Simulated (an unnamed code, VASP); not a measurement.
## Two plane-wave programs on Hg2H

INCAR

```
SYSTEM = Hg2H
ALGO = Normal
EDIFF = 1E-7
EDIFFG = -0.04
ENCUT = 600
GGA = PE
IBRION = 2
ISIF = 3
ISMEAR = 0
LASPH = .TRUE.
LCHARG = .FALSE.
LREAL = .FALSE.
LWAVE = .FALSE.
NELM = 60
NSW = 90
PREC = Accurate
SIGMA = 0.1
```

KPOINTS

```
k-points
0
G
  4 4 4
  0 0 0
```

The input POSCAR:

```
Hg2H
1.0
    0.0000000000      3.7699538600      3.7699538600
    3.7699538600      0.0000000000      3.7699538600
    3.7699538600      3.7699538600      0.0000000000
Hg H
4 2
Direct
    0.1458684000      0.1458684000      0.1458684000
    0.1458684000      0.1458684000      0.5623948000
    0.1458684000      0.5623948000      0.1458684000
    0.5623948000      0.1458684000      0.1458684000
    0.0000000000      0.0000000000      0.0000000000
    0.7500000000      0.7500000000      0.7500000000
```

Input for the unnamed code:

```yaml
crystal:
  lattice:
    - [0.0, 3.76995386, 3.76995386]
    - [3.76995386, 0.0, 3.76995386]
    - [3.76995386, 3.76995386, 0.0]
  atoms:
    - { symbol: Hg, position: [0.1458684, 0.1458684, 0.1458684] }
    - { symbol: Hg, position: [0.1458684, 0.1458684, 0.5623948] }
    - { symbol: Hg, position: [0.1458684, 0.5623948, 0.1458684] }
    - { symbol: Hg, position: [0.5623948, 0.1458684, 0.1458684] }
    - { symbol: H, position: [0.0, 0.0, 0.0] }
    - { symbol: H, position: [0.75, 0.75, 0.75] }
basis:
  ecutwfc: 420
kpoints:
  mp_grid: { grid: [4, 4, 4] }
hamiltonian:
  xc: pbe
scf:
  occupations: { method: gaussian, width: 0.1 }
  lower_state_search: "off"
output:
  forces: true
  stress: true
  eigenvalues: true
relax:
  adjacent_minimum: "off"
  f_tol: 0.04
  max_steps: 70
  cell: { stress_tol: 0.4 }
```

Alike in both runs: task relaxation of cell and atoms; functional PBE; k mesh 4 × 4 × 4; occupations gaussian, width 0.1 eV; no spin polarisation.

|  | VASP | unnamed code |
| --- | --- | --- |
| version | VASP 6.6.1 | unnamed code |
| potentials or method | VASP PAW PBE potentials, release 64 (Hg, H), cutoff 600 eV | scalar-relativistic, plane waves, PAW |
| valence electrons in the cell | 50 | 82 |

|  | VASP | unnamed code | unnamed code less VASP |
| --- | --- | --- | --- |
| gap on the k mesh at the Fermi level, each at its own relaxed structure (eV) | none | none | - |
| relaxed volume (Å³/atom) | 31.86 | 30.95 | -0.913 |
| relaxed length of the cell vector where the two differ most in proportion (Å) | 6.466 | 6.404 | -0.0624 |

A gap of «none» marks a metal or a gap that the smearing closes. VASP's potentials hold 50 valence electrons a cell and the unnamed code's 82, so a difference there can come from the potentials and not from the codes.

The k mesh is coarse, so the values compare programs but aren't converged. Spin-orbit coupling is off throughout. Noted on VASP's run: the volume moved by over 15 %.

Time and hardware:

|  | unnamed code | VASP |
| --- | --- | --- |
| wall time | 109 s | not given |
| run on | 1 thread | 1 core |
| processor | Intel Xeon at 2.5 GHz (Skylake/Cascade Lake) | Intel Xeon 6975P-C (Granite Rapids) |
| launch command | `dft run input.yaml --threads 1 --pin off --max-ram 2560MiB --backend cpu --events-out ev --progress --plain --runs-dir out` | `mpirun -np 1 vasp_std > vasp.out` |

Each run was timed once on a host shared with other jobs, which can slow it. The unnamed code's time covers its whole relaxation, of 12 steps. The unnamed code was a development build.
